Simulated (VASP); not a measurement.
Runs of VASP 6.6.1 on Au. The structure is that of space group P6_3/mmc (No. 194), or close to it. The cells are those of the table. This isn't the form of Au at room conditions, which is fcc.

| task | cell | cutoff (eV) | gap on the mesh (eV) | pressure (GPa) |
| --- | --- | --- | --- | --- |
| electric field gradients | a = 2.900, b = 2.900, c = 4.929 Å, angles 90.0, 90.0, 120.0°, 2 atoms | 400 | none | -11.4 |
| single point | a = 2.900, b = 2.900, c = 4.782 Å, angles 90.0, 90.0, 120.0°, 2 atoms | 500 | none | -7.7 |
| single point | a = 2.900, b = 2.900, c = 4.929 Å, angles 90.0, 90.0, 120.0°, 2 atoms | 500 | none | -11.4 |
| electric field gradients | a = 2.871, b = 2.871, c = 4.880 Å, angles 90.0, 90.0, 120.0°, 2 atoms | 400 | none | (a) |
| electric field gradients | a = 2.900, b = 2.900, c = 4.782 Å, angles 90.0, 90.0, 120.0°, 2 atoms | 400 | none | -7.6 |
| single point | a = 2.900, b = 2.900, c = 4.978 Å, angles 90.0, 90.0, 120.0°, 2 atoms | 500 | none | (b) |
| electric field gradients | a = 2.958, b = 2.958, c = 4.880 Å, angles 90.0, 90.0, 120.0°, 2 atoms | 400 | none | -14.7 |

Alike in all rows: level LDA; potentials or basis VASP PAW LDA potentials, release 64 (Au); no spin polarisation; k mesh 14 × 14 × 8; smearing fermi-dirac 0.03 eV.

**Question.** Fill in the values left out.

**Answer.** (a) -7.5; (b) -12.4.

Caveats: the cell stands under tension; spin-orbit coupling is left out, which moves the levels of the heavy elements.

A k mesh can miss the band edges, and the runs leave out spin-orbit coupling on Au.

A gap of «none» marks levels without a gap at the run's occupations.

Timing: 7 timed runs behind this (inputs of 2 atoms) took 14 to 54 s of wall time each (median 30 s), on one MPI rank of Intel Xeon (Emerald Rapids) or Intel Xeon 8481C. Launch command: `mpirun -np 1 vasp_std > vasp.out`. The hosts were shared with other jobs, which can slow a run.
